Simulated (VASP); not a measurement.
# CoO (P6_3mc) in VASP: a series of runs

The runs below take CoO through single point, with PBE.

Everything below comes from runs of VASP 6.6.1. Logs are shortened: lines on timing, memory, paths and dates and some standing lists are left out, and cuts for length are marked.

## 1. The cell of the first run

Symmetry: P6_3mc, No. 186, hexagonal system. Conventional cell: a = 3.204 Å, b = 3.204 Å, c = 5.130 Å, α = 90.00°, β = 90.00°, γ = 120.00°. Within 2.5 Å of Co (site symmetry 3m) lie 4 O at 1.89 to 1.97 Å. Within 2.5 Å of O (site symmetry 3m) lie 4 Co at 1.89 to 1.97 Å.

## 2. Single point, PBE, collinear spin, antiferromagnetic start (uniaxial strain along c: -3.0 %, then relaxed in part)

The input, INCAR:

```
SYSTEM = CoO
ALGO     = Normal         ! electronic algorithm
EDIFF    = 1E-6           ! SCF threshold, eV
ENCUT    = 520            ! plane-wave cutoff, eV
GGA      = PE             ! functional
ISIF     = 2              ! what is computed and relaxed
ISMEAR   = 0              ! smearing method
ISPIN    = 2              ! spin polarisation
LASPH    = .TRUE.         ! aspherical terms in the spheres
LCHARG   = .FALSE.        ! write CHGCAR
LMAXMIX  = 4              ! l up to which the mixer works
LORBIT   = 11             ! projections on sites
LREAL    = .FALSE.        ! projectors in reciprocal space
LWAVE    = .FALSE.        ! write WAVECAR
MAGMOM   = -2.32 2.32 0.17 -0.17 ! initial moments
NBANDS   = 27             ! bands
NELM     = 150            ! most SCF steps
PREC     = Accurate       ! precision mode
SIGMA    = 0.01           ! smearing width, eV
```

The input, KPOINTS:

```
k-points
0
G
  12 12 8
  0 0 0
```

The input, POSCAR:

```
CoO
1.0
    3.2043134851      0.0000000000      0.0000000000
   -1.6021567425      2.7750168798      0.0000000000
    0.0000000000      0.0000000000      5.1298469804
Co O
2 2
Direct
   -0.0000000013      0.0000000013      0.0033163520
    0.3333333334      0.6666666666      0.5033173564
    0.0000000005     -0.0000000005      0.3716840583
    0.3333333341      0.6666666659      0.8716832332
```

Potentials or basis: VASP PAW PBE potentials, release 64 (Co, O).

On the command line:

```
$ cat potpaw_PBE.64/Co/POTCAR potpaw_PBE.64/O/POTCAR > POTCAR
$ mpirun -np 1 vasp_std > vasp.out
```

OUTCAR:

```text
SYSTEM = CoO
   EDIFF = 1E-6
   ENCUT = 520
   GGA = PE
   ISIF = 2
   ISMEAR = 0
   ISPIN = 2
   LASPH = .TRUE.
   LORBIT = 11
   LREAL = .FALSE.
   NELM = 150
   PREC = Accurate

 ion  position               nearest neighbor table
   1  1.000  0.000  0.003-   3 1.89   4 1.97   4 1.97   4 1.97
   2  0.333  0.667  0.503-   4 1.89   3 1.97   3 1.97   3 1.97
   3  0.000  1.000  0.372-   1 1.89   2 1.97   2 1.97   2 1.97
   4  0.333  0.667  0.872-   2 1.89   1 1.97   1 1.97   1 1.97

  LATTYP: Found a hexagonal cell.
 ALAT       =     3.2043134851
 C/A-ratio  =     1.6009191998

  Lattice vectors:

 A1 = (   3.2043134851,   0.0000000000,   0.0000000000)
 A2 = (  -1.6021567425,   2.7750168798,   0.0000000000)
 A3 = (   0.0000000000,   0.0000000000,   5.1298469804)

Analysis of symmetry for initial positions (statically):
=====================================================================
 Subroutine PRICEL returns:
 Original cell was already a primitive cell.

 Routine SETGRP: Setting up the symmetry group for a
 hexagonal supercell.

 Subroutine GETGRP returns: Found 12 space group operations
 (whereof  6 operations were pure point group operations)
 out of a pool of 24 trial point group operations.

The static configuration has the point symmetry C_3v.
 The point group associated with its full space group is C_6v.

Analysis of symmetry for dynamics (positions and initial velocities):
=====================================================================
 Subroutine PRICEL returns:
 Original cell was already a primitive cell.

 Routine SETGRP: Setting up the symmetry group for a
 hexagonal supercell.

 Subroutine GETGRP returns: Found 12 space group operations
 (whereof  6 operations were pure point group operations)
 out of a pool of 24 trial point group operations.

The dynamic configuration has the point symmetry C_3v.
 The point group associated with its full space group is C_6v.

Analysis of structural, dynamic, and magnetic symmetry:
=====================================================================
 Subroutine PRICEL returns:
 Original cell was already a primitive cell.

 Routine SETGRP: Setting up the symmetry group for a
 hexagonal supercell.

 Subroutine GETGRP returns: Found 12 space group operations
 (whereof  6 operations were pure point group operations)
 out of a pool of 24 trial point group operations.

The overall configuration has the point symmetry C_3v.
 The point group associated with its full space group is C_6v.

 Subroutine INISYM returns: Found 12 space group operations
 (whereof  6 operations are pure point group operations),
 and found     1 'primitive' translations

----------------------------------------------------------------------------------------

                                     Primitive cell

  volume of cell :      45.6147

  direct lattice vectors                    reciprocal lattice vectors
     3.204313485  0.000000000  0.000000000     0.312079328  0.180179084  0.000000000
    -1.602156743  2.775016880  0.000000000     0.000000000  0.360358168  0.000000000
     0.000000000  0.000000000  5.129846980     0.000000000  0.000000000  0.194937589

  length of vectors
     3.204313485  3.204313485  5.129846980     0.360358168  0.360358168  0.194937589

  position of ions in fractional coordinates (direct lattice)
     0.999999999  0.000000001  0.003316352
     0.333333333  0.666666667  0.503317356
     0.000000001  0.999999999  0.371684058
     0.333333334  0.666666666  0.871683233

  ion indices of the primitive-cell ions
   primitive index   ion index
                 1           1
                 2           2
                 3           3
                 4           4

----------------------------------------------------------------------------------------

 KPOINTS: k-points

Automatic generation of k-mesh.
 Grid dimensions read from file:
 generate k-points for:   12   12    8

 Generating k-lattice:

  Cartesian coordinates                     Fractional coordinates (reciprocal lattice)
     0.026006611  0.015014924  0.000000000     0.083333333 -0.000000000  0.000000000
     0.000000000  0.030029847  0.000000000     0.000000000  0.083333333  0.000000000
     0.000000000  0.000000000  0.024367199     0.000000000  0.000000000  0.125000000

  Length of vectors
     0.030029847  0.030029847  0.024367199

  Shift w.r.t. Gamma in fractional coordinates (k-lattice)
     0.000000000  0.000000000  0.000000000

 Subroutine IBZKPT returns following result:
 ===========================================

 Found     95 irreducible k-points:

 Following reciprocal coordinates:
            Coordinates               Weight
  0.000000  0.000000  0.000000      1.000000
  0.083333 -0.000000  0.000000      6.000000
  0.166667 -0.000000  0.000000      6.000000
  0.250000 -0.000000  0.000000      6.000000
  0.333333  0.000000  0.000000      6.000000
  0.416667  0.000000  0.000000      6.000000
[... 16 lines left out ...]
  0.250000 -0.000000  0.125000     12.000000
  0.333333  0.000000  0.125000     12.000000
 [... further k-points ...]
   k-points           NKPTS =     95   k-points in BZ     NKDIM =     95   number of bands    NBANDS=     27
   number of dos      NEDOS =    301   number of ions     NIONS =      4
   total plane-waves  NPLWV =  23040
   dimension x,y,z NGX =    24 NGY =   24 NGZ =   40
   dimension x,y,z NGXF=    48 NGYF=   48 NGZF=   80
   ions per type =               2   2
   NGX,Y,Z   is equivalent  to a cutoff of  12.45, 12.45, 12.96 a.u.
   NGXF,Y,Z  is equivalent  to a cutoff of  24.90, 24.90, 25.93 a.u.
 SYSTEM =  CoO
   PREC   = accura    normal or accurate (medium, high low for compatibility)
   ISTART =      0    job   : 0-new  1-cont  2-samecut
   ICHARG =      2    charge: 1-file 2-atom 10-const
   ISPIN  =      2    spin polarized calculation?
   LNONCOLLINEAR =      F non collinear calculations
   LSORBIT =      F    spin-orbit coupling
   LASPH  =      T    aspherical Exc in radial PAW
   ENCUT  =  520.0 eV  38.22 Ry    6.18 a.u.   5.96  5.96  9.54*2*pi/ulx,y,z
   NELM   =    150;   NELMIN=  2; NELMDL= -5     # of ELM steps
   EDIFF  = 0.1E-05   stopping-criterion for ELM
   LREAL  =      F    real-space projection
   EDIFFG = 0.1E-04   stopping-criterion for IOM
   NSW    =      0    number of steps for IOM
   IBRION =     -1    ionic relax: 0-MD 1-quasi-New 2-CG
   NFREE  =      0    steps in history (QN), initial steepest desc. (CG)
   ISIF   =      2    stress and relaxation
   ISYM   =      2    0-nonsym 1-usesym 2-fastsym
   POTIM  = 0.5000    time-step for ionic-motion
   TEBEG  =    0.0;   TEEND  =   0.0 temperature during run
   PSTRESS=    0.0 pullay stress
   NELECT =      30.0000    total number of electrons
   NUPDOWN=      -1.0000    fix difference up-down
   EMIN   =  10.00;   EMAX   =-10.00  energy-range for DOS
   EFERMI =   0.00;   METHOD = LEGACY
   ISMEAR =     0;   SIGMA  =   0.01  broadening in eV -4-tet -1-fermi 0-gaus
   EFERMI_NEDOS =   21; number of points for ismear=-14 and -15
   IALGO  =     38    algorithm
   IMIX   =      4    mixing-type and parameters
     AMIX     =   0.40;   BMIX     =  1.00
     AMIX_MAG =   1.60;   BMIX_MAG =  1.00
  volume/ion in A,a.u.               =      11.40        76.96
  Fermi-wavevector in a.u.,A,eV,Ry     =   1.423684  2.690372 27.577320  2.026876
  Thomas-Fermi vector in A             =   2.544255
   LORBIT       =     11    0 simple, 1 ext, 2 COOP (PROOUT), +10 PAW based schemes
   GGA     = PE    functional components
   LHFCALC =     F    Hartree Fock is set to
   AEXX    =    0.0000 exact exchange contribution
   IVDW    =     0    specifies the selected vdW correction
   LEPSILON=     F    determine dielectric tensor
   LRPA    =     F    only Hartree local field effects (RPA)
 spin polarized calculation
 Gauss-broadening in eV      SIGMA  =   0.01
  energy-cutoff  :      520.00
  volume of cell :       45.61
 maximum number of plane-waves:      1254
 NGX is ok and might be reduce to    24

 number of electron      30.0000007 magnetization      -0.0000000

 Free energy of the ion-electron system (eV)
  ---------------------------------------------------
  ext. energy  EPLUGINS =         0.00000000
  ---------------------------------------------------
  free energy    TOTEN  =       -26.76302930 eV

  energy without entropy =      -26.76302930  energy(sigma->0) =      -26.76302930

 E-fermi :   6.3804     XC(G=0): -11.1841

 val. band max:        6.3423655862   @ k =   0.3333   0.3333   0.0000
 cond. band min:       6.4202394048   @ k =   0.5000  -0.0000   0.0000
 fundamental gap:      0.0778738186
 Fermi energy:         6.3804210596

 spin component 1

 k-point     1 :       0.0000    0.0000    0.0000
  band No.  band energies     occupation
      1     -13.7247      1.00000
      2     -12.9912      1.00000
      3      -0.6938      1.00000
      4       0.3283      1.00000
      5       0.3283      1.00000
      6       0.3985      1.00000
[... 19 lines left out ...]
     26      21.2224      0.00000
     27      22.9962      0.00000
[... 667 lines left out ...]
      5       0.5003      1.00000
      6       0.5796      1.00000
[... 19 lines left out ...]
     26      20.6660      0.00000
     27      22.7496      0.00000

 [... further k-points ...]

 spin component 2

 k-point     1 :       0.0000    0.0000    0.0000
  band No.  band energies     occupation
      1     -13.7247      1.00000
      2     -12.9911      1.00000
      3      -0.6938      1.00000
      4       0.3283      1.00000
      5       0.3283      1.00000
      6       0.3986      1.00000
[... 19 lines left out ...]
     26      21.2224      0.00000
     27      22.9962      0.00000
[... 667 lines left out ...]
      5       0.3694      1.00000
      6       0.5805      1.00000
[... 19 lines left out ...]
     26      20.6692      0.00000
     27      22.7397      0.00000

 [... further k-points ...]

------------------------ aborting loop because EDIFF is reached ----------------------------------------

  FORCE on cell =-STRESS in cart. coord.  units (eV):
  Direction    XX          YY          ZZ          XY          YZ          ZX
  --------------------------------------------------------------------------------------
  -------------------------------------------------------------------------------------
  Total       -0.0199764     -0.0199764      1.6407691     -0.0000000      0.0000000      0.0000000
  in kB       -0.7016530     -0.7016530     57.6305845     -0.0000000      0.0000000      0.0000000
  external PRESSURE =      18.7424262 kB  Pullay stress =       0.0000000 kB

 VOLUME and BASIS-vectors are now :
 -----------------------------------------------------------------------------
  energy-cutoff  :      520.00
  volume of cell :       45.61
      direct lattice vectors                 reciprocal lattice vectors
     3.204313485  0.000000000  0.000000000     0.312079328  0.180179084  0.000000000
    -1.602156743  2.775016880  0.000000000     0.000000000  0.360358168  0.000000000
     0.000000000  0.000000000  5.129846980     0.000000000  0.000000000  0.194937589

 POSITION                                       TOTAL-FORCE (eV/Angst)
 -----------------------------------------------------------------------------------
      3.20431      0.00000      0.01701        -0.000000      0.000000     -0.003228
      0.00000      1.85001      2.58194         0.000000      0.000000     -0.003228
     -1.60216      2.77502      1.90668        -0.000000      0.000000      0.003228
      0.00000      1.85001      4.47160         0.000000     -0.000000      0.003228
 -----------------------------------------------------------------------------------
    total drift:                               -0.000015      0.000008     -0.000498

  FREE ENERGIE OF THE ION-ELECTRON SYSTEM (eV)
  ---------------------------------------------------
  free  energy   TOTEN  =       -26.7630293018 eV

  energy  without entropy=      -26.7630293018  energy(sigma->0) =      -26.76302930

 total charge

# of ion       s       p       d       tot
------------------------------------------
    1        0.351   0.444   7.228   8.023
    2        0.351   0.444   7.228   8.023
    3        1.552   3.447   0.000   4.999
    4        1.552   3.447   0.000   4.999
--------------------------------------------------
tot          3.806   7.781  14.456  26.043

 magnetization (x)

# of ion       s       p       d       tot
------------------------------------------
    1       -0.009  -0.044  -2.227  -2.280
    2        0.009   0.044   2.227   2.280
    3        0.011   0.133   0.000   0.145
    4       -0.011  -0.133   0.000  -0.145
--------------------------------------------------
tot          0.000   0.000   0.000   0.000
```

Wall time 79 s (1 thread of Intel Xeon 6975P-C (Granite Rapids), shared host); peak memory 0.29 GiB.

Results:

```yaml
Free_energy: -26.7630 eV
Pressure: 1.9 GPa
Largest_force: 0.003 eV/Å
Band_gap_on_the_k_mesh: 0.08 eV (least direct gap 0.20 eV)
Net_moment: 0.00 μB per cell
Site_moments: Co -2.28, +2.28; O +0.14, -0.14 μB
Valence_electrons_inside_the_program's_atomic_spheres: Co 8.02; O 5.00
```

Forces in eV/Å, atoms in the order of the input:
```
Co   0.000  0.000 -0.003
Co   0.000  0.000 -0.003
O    0.000  0.000  0.003
O    0.000  0.000  0.003
```

Caveat: the cell differs from its parent crystal (uniaxial strain along c: -3.0 %, then relaxed in part); the stress differs along the axes, from -0 to 6 GPa.

## 3. Single point, PBE, collinear spin, antiferromagnetic start

The input, INCAR:

```
SYSTEM = CoO
ALGO = Normal
EDIFF = 1E-6
ENCUT = 520
GGA = PE
ISIF = 2
ISMEAR = 0
ISPIN = 2
LASPH = .True.
LCHARG = .False.
LMAXMIX = 4
LORBIT = 11
LREAL = .False.
LWAVE = .False.
MAGMOM = -2.31 2.31 0.16 -0.16
NBANDS = 27
NELM = 150
PREC = Accurate
SIGMA = 0.01
```

The input, KPOINTS:

```
k-points
0
Gamma
  12 12 8
  0 0 0
```

POSCAR is that of step 2.

Potentials or basis: VASP PAW PBE potentials, release 64 (Co, O).

On the command line:

```
$ cat potpaw_PBE.64/Co/POTCAR potpaw_PBE.64/O/POTCAR > POTCAR
$ mpirun -np 1 vasp_std > vasp.out
```

It took 94 s on 1 thread of Intel Xeon 6975P-C (Granite Rapids), shared host; peak memory 0.29 GiB.

The run converged. Its results:

```
Free energy                                           : -26.7630 eV
Pressure                                              : 1.9 GPa
Largest force                                         : 0.003 eV/Å
Band gap on the k mesh                                : 0.08 eV (least direct gap 0.20 eV)
Net moment                                            : 0.00 μB per cell
Site moments                                          : Co -2.28, +2.28; O +0.14, -0.14 μB
Valence electrons inside the program's atomic spheres : Co 8.02; O 5.00
```

Forces in eV/Å, atoms in the order of the input:
```
Co   0.000  0.000 -0.003
Co   0.000  0.000 -0.003
O    0.000  0.000  0.003
O    0.000  0.000  0.003
```

Stress tensor (GPa, compression positive):
```
-0.07  0.00  0.00
 0.00 -0.07  0.00
 0.00  0.00  5.76
```

Levels at points of the mesh, in eV from the valence-band top:
Spin up:
```
           k point  band 13  band 14  band 15  band 16  band 17  band 18
(0.00, 0.00, 0.00)    -1.12    -0.10    -0.10     0.24     1.65     2.09
(0.50, 0.00, 0.00)    -1.50    -0.43    -0.15     0.08     0.85     1.33
(0.00, 0.00, 0.50)    -1.09    -0.05    -0.05     0.97     1.95     1.95
(0.50, 0.00, 0.50)    -1.38    -0.46    -0.36     0.22     1.00     1.22
```
Spin down:
| k point | band 11 | band 12 | band 13 | band 14 | band 15 | band 16 | band 17 | band 18 | band 19 | band 20 |
| --- | --- | --- | --- | --- | --- | --- | --- | --- | --- | --- |
| (0.00, 0.00, 0.00) | -1.76 | -1.12 | -1.12 | -0.10 | -0.10 | 0.24 | 1.65 | 2.09 | 2.09 | 5.57 |
| (0.50, 0.00, 0.00) | -2.00 | -1.88 | -1.50 | -0.43 | -0.15 | 0.08 | 0.85 | 1.33 | 5.82 | 6.15 |
| (0.00, 0.00, 0.50) | -1.32 | -1.09 | -1.09 | -0.05 | -0.05 | 0.97 | 1.95 | 1.95 | 2.69 | 3.20 |
| (0.50, 0.00, 0.50) | -1.88 | -1.45 | -1.38 | -0.46 | -0.36 | 0.22 | 1.00 | 1.22 | 5.47 | 5.94 |

Caveat: the stress differs along the axes, from -0 to 6 GPa.
